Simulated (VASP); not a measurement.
# LuH2 (Fm-3m) in VASP: relaxation of the atoms with r2SCAN

Aim: the relaxation of the atoms of LuH2 with r2SCAN.

Everything below comes from runs of VASP 6.6.1. Logs are shortened: lines on timing, memory, paths and dates and some standing lists are left out, and cuts for length are marked.

### Step 1. The cell of the first run

The structure is cubic, space group Fm-3m (No. 225). Conventional cell: a = 4.994 Å, b = 4.994 Å, c = 4.994 Å, α = 90.00°, β = 90.00°, γ = 90.00°. Lu (site symmetry m-3m) has 8 H at 2.16 Å within 2.9 Å. H (site symmetry -43m) has 4 Lu at 2.16 Å and 6 H at 2.50 Å within 2.9 Å.

### Step 2. Relaxation of the atoms, r2SCAN

POSCAR

```
LuH2
1.0
    0.0000000000      2.4968662500      2.4968662500
    2.4968662500      0.0000000000      2.4968662500
    2.4968662500      2.4968662500      0.0000000000
Lu H
1 2
Direct
    0.0000000000      0.0000000000      0.0000000000
    0.2500000000      0.2500000000      0.2500000000
    0.7500000000      0.7500000000      0.7500000000
```

INCAR.step1

```
SYSTEM = LuH2
PREC = Accurate
ENCUT = 520
ISMEAR = -1
SIGMA = 0.1
LREAL = .FALSE.
LASPH = .TRUE.
NELM = 80
GGA = PE
ALGO = Normal
EDIFF = 1E-4
LWAVE = .TRUE.
LCHARG = .FALSE.
```

INCAR.step2

```
SYSTEM = LuH2
PREC = Accurate
ENCUT = 520
EDIFF = 1E-6
ISMEAR = -1
SIGMA = 0.1
LREAL = .FALSE.
LASPH = .TRUE.
NELM = 80
ALGO = Normal
ISIF = 2
LWAVE = .FALSE.
LCHARG = .FALSE.
METAGGA = R2SCAN
LMIXTAU = .TRUE.
IBRION = 2
NSW = 50
EDIFFG = -0.01
ISTART = 1
```

KPOINTS

```
Automatic mesh
0
G
  12 12 12
  0 0 0
```

Potentials or basis: VASP PAW PBE potentials, release 64 (Lu, H).

Command:

```console
cat potpaw_PBE.64/Lu/POTCAR potpaw_PBE.64/H/POTCAR > POTCAR
cp INCAR.step1 INCAR
mpirun -np 1 vasp_std > vasp.out
cp INCAR.step2 INCAR
mpirun -np 1 vasp_std > vasp.out
```

OUTCAR:

```text
SYSTEM = LuH2
   PREC = Accurate
   ENCUT = 520
   EDIFF = 1E-6
   ISMEAR = -1
   LREAL = .FALSE.
   LASPH = .TRUE.
   NELM = 80
   ISIF = 2
   METAGGA = R2SCAN
   IBRION = 2
   NSW = 50
   EDIFFG = -0.01
   ISTART = 1

 ion  position               nearest neighbor table
   1  0.000  0.000  0.000-   3 2.16   3 2.16   3 2.16   2 2.16   3 2.16   2 2.16   2 2.16   2 2.16

   2  0.250  0.250  0.250-   1 2.16   1 2.16   1 2.16   1 2.16
   3  0.750  0.750  0.750-   1 2.16   1 2.16   1 2.16   1 2.16

  LATTYP: Found a face centered cubic cell.
 ALAT       =     4.9937325000

  Lattice vectors:

 A1 = (   0.0000000000,   2.4968662500,   2.4968662500)
 A2 = (   2.4968662500,   0.0000000000,   2.4968662500)
 A3 = (   2.4968662500,   2.4968662500,   0.0000000000)

Analysis of symmetry for initial positions (statically):
=====================================================================
 Subroutine PRICEL returns:
 Original cell was already a primitive cell.

 Routine SETGRP: Setting up the symmetry group for a
 face centered cubic supercell.

 Subroutine GETGRP returns: Found 48 space group operations
 (whereof 48 operations were pure point group operations)
 out of a pool of 48 trial point group operations.

The static configuration has the point symmetry O_h .

Analysis of symmetry for dynamics (positions and initial velocities):
=====================================================================
 Subroutine PRICEL returns:
 Original cell was already a primitive cell.

 Routine SETGRP: Setting up the symmetry group for a
 face centered cubic supercell.

 Subroutine GETGRP returns: Found 48 space group operations
 (whereof 48 operations were pure point group operations)
 out of a pool of 48 trial point group operations.

The dynamic configuration has the point symmetry O_h .

 Subroutine INISYM returns: Found 48 space group operations
 (whereof 48 operations are pure point group operations),
 and found     1 'primitive' translations

----------------------------------------------------------------------------------------

                                     Primitive cell

  volume of cell :      31.1326

  direct lattice vectors                    reciprocal lattice vectors
     0.000000000  2.496866250  2.496866250    -0.200251015  0.200251015  0.200251015
     2.496866250  0.000000000  2.496866250     0.200251015 -0.200251015  0.200251015
     2.496866250  2.496866250  0.000000000     0.200251015  0.200251015 -0.200251015

  length of vectors
     3.531102114  3.531102114  3.531102114     0.346844932  0.346844932  0.346844932

  position of ions in fractional coordinates (direct lattice)
     0.000000000  0.000000000  0.000000000
     0.250000000  0.250000000  0.250000000
     0.750000000  0.750000000  0.750000000

  ion indices of the primitive-cell ions
   primitive index   ion index
                 1           1
                 2           2
                 3           3

----------------------------------------------------------------------------------------

 KPOINTS: Automatic mesh

Automatic generation of k-mesh.
 Grid dimensions read from file:
 generate k-points for:   12   12   12

 Generating k-lattice:

  Cartesian coordinates                     Fractional coordinates (reciprocal lattice)
    -0.016687585  0.016687585  0.016687585     0.083333333  0.000000000  0.000000000
     0.016687585 -0.016687585  0.016687585     0.000000000  0.083333333  0.000000000
     0.016687585  0.016687585 -0.016687585     0.000000000  0.000000000  0.083333333

  Length of vectors
     0.028903744  0.028903744  0.028903744

  Shift w.r.t. Gamma in fractional coordinates (k-lattice)
     0.000000000  0.000000000  0.000000000

 Subroutine IBZKPT returns following result:
 ===========================================

 Found     72 irreducible k-points:

 Following reciprocal coordinates:
            Coordinates               Weight
  0.000000  0.000000  0.000000      1.000000
  0.083333  0.000000  0.000000      8.000000
  0.166667  0.000000  0.000000      8.000000
  0.250000  0.000000  0.000000      8.000000
  0.333333  0.000000  0.000000      8.000000
  0.416667  0.000000  0.000000      8.000000
[... 16 lines left out ...]
  0.500000  0.166667  0.000000     24.000000
 -0.416667  0.166667  0.000000     24.000000
 [... further k-points ...]
   k-points           NKPTS =     72   k-points in BZ     NKDIM =     72   number of bands    NBANDS=     17
   number of dos      NEDOS =    301   number of ions     NIONS =      3
   total plane-waves  NPLWV =  21952
   dimension x,y,z NGX =    28 NGY =   28 NGZ =   28
   dimension x,y,z NGXF=    56 NGYF=   56 NGZF=   56
   ions per type =               1   2
   NGX,Y,Z   is equivalent  to a cutoff of  13.18, 13.18, 13.18 a.u.
   NGXF,Y,Z  is equivalent  to a cutoff of  26.37, 26.37, 26.37 a.u.
 SYSTEM =  LuH2
   PREC   = accura    normal or accurate (medium, high low for compatibility)
   ISTART =      1    job   : 0-new  1-cont  2-samecut
   ICHARG =      0    charge: 1-file 2-atom 10-const
   ISPIN  =      1    spin polarized calculation?
   LNONCOLLINEAR =      F non collinear calculations
   LSORBIT =      F    spin-orbit coupling
   LASPH  =      T    aspherical Exc in radial PAW
   ENCUT  =  520.0 eV  38.22 Ry    6.18 a.u.   6.57  6.57  6.57*2*pi/ulx,y,z
   NELM   =     80;   NELMIN=  2; NELMDL=  0     # of ELM steps
   EDIFF  = 0.1E-05   stopping-criterion for ELM
   LREAL  =      F    real-space projection
   EDIFFG = -.1E-01   stopping-criterion for IOM
   NSW    =     50    number of steps for IOM
   IBRION =      2    ionic relax: 0-MD 1-quasi-New 2-CG
   NFREE  =      1    steps in history (QN), initial steepest desc. (CG)
   ISIF   =      2    stress and relaxation
   ISYM   =      2    0-nonsym 1-usesym 2-fastsym
   POTIM  = 0.5000    time-step for ionic-motion
   TEBEG  =    0.0;   TEEND  =   0.0 temperature during run
   PSTRESS=    0.0 pullay stress
   NELECT =      27.0000    total number of electrons
   NUPDOWN=      -1.0000    fix difference up-down
   EMIN   =  10.00;   EMAX   =-10.00  energy-range for DOS
   EFERMI =   0.00;   METHOD = LEGACY
   ISMEAR =    -1;   SIGMA  =   0.10  broadening in eV -4-tet -1-fermi 0-gaus
   EFERMI_NEDOS =   21; number of points for ismear=-14 and -15
   IALGO  =     38    algorithm
   IMIX   =      4    mixing-type and parameters
     AMIX     =   0.40;   BMIX     =  1.00
     AMIX_MAG =   1.60;   BMIX_MAG =  1.00
  volume/ion in A,a.u.               =      10.38        70.03
  Fermi-wavevector in a.u.,A,eV,Ry     =   1.561196  2.950233 33.161935  2.437333
  Thomas-Fermi vector in A             =   2.664297
   LORBIT       =      0    0 simple, 1 ext, 2 COOP (PROOUT), +10 PAW based schemes
   METAGGA = R2SCAN    functional components
   LHFCALC =     F    Hartree Fock is set to
   AEXX    =    0.0000 exact exchange contribution
   IVDW    =     0    specifies the selected vdW correction
   LEPSILON=     F    determine dielectric tensor
   LRPA    =     F    only Hartree local field effects (RPA)
 conjugate gradient relaxation of ions
 non-spin polarized calculation
  energy-cutoff  :      520.00
  volume of cell :       31.13
 maximum number of plane-waves:       869
 NGX is ok and might be reduce to    28

 number of electron      26.9999999 magnetization

 Free energy of the ion-electron system (eV)
  ---------------------------------------------------
  ext. energy  EPLUGINS =         0.00000000
  ---------------------------------------------------
  free energy    TOTEN  =       -47.26452296 eV

  energy without entropy =      -47.24905988  energy(sigma->0) =      -47.25679142

 E-fermi :   2.8434     XC(G=0): -11.9862

 val. band max:        2.7521389954   @ k =   0.5000   0.2500   0.0833
 cond. band min:       3.0399422600   @ k =  -0.2500   0.2500   0.0833
 fundamental gap:      0.2878032646
 Fermi energy:         2.8433827416

 k-point     1 :       0.0000    0.0000    0.0000
  band No.  band energies     occupation
      1     -55.1076      2.00000
      2     -24.9544      2.00000
      3     -24.9544      2.00000
      4     -24.9543      2.00000
      5      -7.0774      2.00000
      6      -2.7281      2.00000
[... 9 lines left out ...]
     16       4.4310      0.00000
     17       7.4420      0.00000

 k-point     2 :       0.0833    0.0000    0.0000
  band No.  band energies     occupation
      1     -55.1059      2.00000
      2     -24.9880      2.00000
      3     -24.9583      2.00000
      4     -24.9583      2.00000
      5      -6.9078      2.00000
      6      -2.7309      2.00000
[... 9 lines left out ...]
     16       5.2891      0.00000
     17       7.3213      0.00000

 k-point     3 :       0.1667    0.0000    0.0000
  band No.  band energies     occupation
      1     -55.1013      2.00000
      2     -25.0787      2.00000
      3     -24.9692      2.00000
      4     -24.9692      2.00000
      5      -6.4298      2.00000
      6      -2.7390      2.00000
[... 9 lines left out ...]
     16       6.8145      0.00000
     17       7.1253      0.00000

 k-point     4 :       0.2500    0.0000    0.0000
  band No.  band energies     occupation
      1     -55.0949      2.00000
      2     -25.1995      2.00000
      3     -24.9840      2.00000
      4     -24.9840      2.00000
      5      -5.7390      2.00000
      6      -2.7505      2.00000
[... 9 lines left out ...]
     16       7.2299      0.00000
     17       7.2301      0.00000
[... 343 lines left out ...]
      1     -55.0834      2.00000
      2     -25.3354      2.00000
      3     -25.0616      2.00000
      4     -25.0375      2.00000
      5      -4.2714      2.00000
      6      -2.7781      2.00000
[... 9 lines left out ...]
     16       7.3391      0.00000
     17       8.9056      0.00000

 k-point    23 :       0.5000    0.1667    0.0000
  band No.  band energies     occupation
      1     -55.0801      2.00000
      2     -25.3831      2.00000
      3     -25.0872      2.00000
      4     -25.0379      2.00000
      5      -3.8759      2.00000
      6      -2.7600      2.00000
[... 9 lines left out ...]
     16       8.1716      0.00000
     17       9.0222      0.00000

 k-point    24 :      -0.4167    0.1667    0.0000
  band No.  band energies     occupation
      1     -55.0797      2.00000
      2     -25.3861      2.00000
      3     -25.1028      2.00000
      4     -25.0292      2.00000
      5      -3.8355      2.00000
      6      -2.7525      2.00000
[... 9 lines left out ...]
     16       8.3666      0.00000
     17       8.6188      0.00000

 [... further k-points ...]
[... 5 lines left out ...]
  --------------------------------------------------------------------------------------
  -------------------------------------------------------------------------------------
  Total        0.0911150      0.0911150      0.0911150      0.0000000      0.0000000     -0.0000000
  in kB        4.6890461      4.6890461      4.6890461      0.0000000      0.0000000     -0.0000000
  external PRESSURE =       4.6890461 kB  Pullay stress =       0.0000000 kB

 VOLUME and BASIS-vectors are now :
 -----------------------------------------------------------------------------
  energy-cutoff  :      520.00
  volume of cell :       31.13
      direct lattice vectors                 reciprocal lattice vectors
     0.000000000  2.496866250  2.496866250    -0.200251015  0.200251015  0.200251015
     2.496866250  0.000000000  2.496866250     0.200251015 -0.200251015  0.200251015
     2.496866250  2.496866250  0.000000000     0.200251015  0.200251015 -0.200251015

 POSITION                                       TOTAL-FORCE (eV/Angst)
 -----------------------------------------------------------------------------------
      0.00000      0.00000      0.00000         0.000000      0.000000      0.000000
      1.24843      1.24843      1.24843        -0.000000      0.000000     -0.000000
      3.74530      3.74530      3.74530        -0.000000     -0.000000      0.000000
 -----------------------------------------------------------------------------------
    total drift:                               -0.000000     -0.000000      0.000000

  FREE ENERGIE OF THE ION-ELECTRON SYSTEM (eV)
  ---------------------------------------------------
  free  energy   TOTEN  =       -47.2645229632 eV

  energy  without entropy=      -47.2490598784  energy(sigma->0) =      -47.25679142

 reached required accuracy - stopping structural energy minimisation
```

Wall time 3.3 min (1 thread of Intel Xeon 8481C, shared host); peak memory 0.21 GiB.

What came out:

| Quantity | Value |
| --- | --- |
| Free energy | -47.2645 eV |
| Pressure after relaxing | 0.5 GPa |
| Band gap on the k mesh | zero (an odd number of electrons rules out a gap without spin polarisation) |

Final structure:
```
Lu H
1.0
     0.00000    2.49687    2.49687
     2.49687    0.00000    2.49687
     2.49687    2.49687    0.00000
Lu H
1 2
Cartesian
  0.0000 0.0000 0.0000
  1.2484 1.2484 1.2484
  3.7453 3.7453 3.7453
```

Caveat: the relaxation stopped at its first step, so nothing moved; the PAW data sets were made with another functional, which shifts forces and pressure a little; spin-orbit coupling is left out, which moves the levels of the heavy elements; an odd number of electrons without spin polarisation forces a metal; a magnetic or distorted state may lie lower.

The gap in the log of VASP goes by the Fermi energy; the results here count the filled bands.